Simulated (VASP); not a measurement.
**GaSb: single point with PBE**

System: GaSb, a wire with vacuum.

```
Ga Sb
1.0
    17.80000    0.00000    0.00000
     0.00000   10.00000    0.00000
     0.00000    0.00000    7.03509
Ga Sb
5 5
Direct
  0.65859 0.43621 0.39519
  0.50000 0.61180 0.30072
  0.60580 0.49850 0.79881
  0.34141 0.43621 0.39519
  0.39420 0.49850 0.79881
  0.63287 0.61557 0.13533
  0.69502 0.31070 0.68607
  0.36713 0.61557 0.13533
  0.50000 0.66624 0.66849
  0.30498 0.31070 0.68607
```

```
Program             : VASP 6.6.1
Task                : single point
Functional          : PBE
Potentials or basis : VASP PAW PBE potentials, release 64 (Ga_d, Sb)
Cutoff              : 520 eV
k mesh              : 1 × 1 × 5
Occupations         : gaussian, width 0.05 eV
Spin                : no spin polarisation
```

```yaml
Largest_force: 0.050 eV/Å
Band_gap_on_the_k_mesh: 1.05 eV (least direct gap 1.10 eV)
```

Forces in eV/Å, atoms in the order of the input:
```
Ga  -0.010 -0.003 -0.005
Ga   0.000 -0.016  0.002
Ga  -0.003 -0.005 -0.006
Ga   0.010 -0.003 -0.005
Ga   0.003 -0.005 -0.006
Sb   0.012  0.033 -0.021
Sb   0.027 -0.035  0.023
Sb  -0.012  0.033 -0.021
Sb   0.000  0.037  0.016
Sb  -0.027 -0.035  0.023
```

Levels at points of the mesh, in eV from the valence-band top:
```tsv
k point	band 43	band 44	band 45	band 46	band 47	band 48
(0.00, 0.00, 0.00)	-0.44	-0.25	0.00	1.10	1.75	2.00
```

Run time: 6.9 min on 1 thread of Intel(R) Xeon(R) Platinum 8488C (Sapphire Rapids) (shared host), peak memory 1.1 GiB.

Caveat: spin-orbit coupling is left out, which moves the levels of the heavy elements.
